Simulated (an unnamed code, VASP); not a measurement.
**TaN in VASP and in the unnamed code**

INCAR

```
PREC = Accurate
ENCUT = 600
EDIFF = 1E-7
ISMEAR = 0
SIGMA = 0.1
LREAL = False
LASPH = True
NELM = 120
ALGO = Normal
ISIF = 3
LWAVE = False
LCHARG = False
GGA = PE
IBRION = 2
NSW = 80
EDIFFG = -0.01
GGA_COMPAT = False
NELMIN = 4
```

The input KPOINTS:

```
Automatic mesh
0
Gamma
  10 10 10
```

File POSCAR:

```
TaN
1.0
    4.4000000000      0.0000000000      0.0000000000
    0.0000000000      4.4000000000      0.0000000000
    0.0000000000      0.0000000000      4.4000000000
Ta N
3 3
Direct
    0.0000000000      0.5000000000      0.5000000000
    0.5000000000      0.0000000000      0.5000000000
    0.5000000000      0.5000000000      0.0000000000
    0.5000000000      0.0000000000      0.0000000000
    0.0000000000      0.5000000000      0.0000000000
    0.0000000000      0.0000000000      0.5000000000
```

Input for the unnamed code:

```yaml
crystal:
  lattice:
    - [4.4, 0.0, 0.0]
    - [0.0, 4.4, 0.0]
    - [0.0, 0.0, 4.4]
  atoms:
    - { symbol: Ta, position: [0.0, 0.5, 0.5] }
    - { symbol: Ta, position: [0.5, 0.0, 0.5] }
    - { symbol: Ta, position: [0.5, 0.5, 0.0] }
    - { symbol: "N", position: [0.5, 0.0, 0.0] }
    - { symbol: "N", position: [0.0, 0.5, 0.0] }
    - { symbol: "N", position: [0.0, 0.0, 0.5] }
scf:
  occupations: { method: gaussian, width: 0.1 }
output:
  forces: true
  stress: false
  eigenvalues: true
hamiltonian:
  xc: pbe
kpoints:
  mp_grid: { grid: [10, 10, 10] }
relax:
  f_tol: 0.01
  max_steps: 60
  cell: { stress_tol: 0.05 }
```

Alike in both runs: task relaxation of cell and atoms; functional PBE; k mesh 10 × 10 × 10; occupations gaussian, width 0.1 eV; no spin polarisation.

|  | VASP | unnamed code |
| --- | --- | --- |
| version | VASP 6.6.1 | unnamed code |
| potentials or method | VASP PAW PBE potentials, release 64 (Ta_pv, N) | scalar-relativistic, plane waves, PAW |
| plane-wave cutoff (eV) | 600 | 420 |
| valence electrons in the cell | 48 | 54 |

```csv
,VASP,unnamed code,unnamed code less VASP
"gap on the k mesh at the Fermi level, each at its own relaxed structure (eV)",none,none,-
relaxed volume (Å³/atom),12.80,12.79,-0.011
relaxed length of the cell vector where the two differ most in proportion (Å),4.251,4.250,-0.0013
```

A gap of «none» marks a metal or a gap that the smearing closes. VASP's potentials hold 48 valence electrons a cell and the unnamed code's 54, so a difference there can come from the potentials and not from the codes.

Spin-orbit coupling is off throughout.

Cost of the runs:

|  | VASP | unnamed code |
| --- | --- | --- |
| wall time | not given | 21 s |
| run on | 1 core | 4 threads |
| processor | virtual AMD Turin | Arm Neoverse V1 |
| launch command | `mpirun -np 1 vasp_std > vasp.out` | `dft run input.yaml --threads 4 --pin off --max-ram 10240MiB --backend cpu --events-out ev --progress --plain --runs-dir out` |

Each run was timed once on a host shared with other jobs, which can slow it. The unnamed code's time covers its whole relaxation, of 7 steps. The unnamed code was a development build. These times show the scale of the cost.
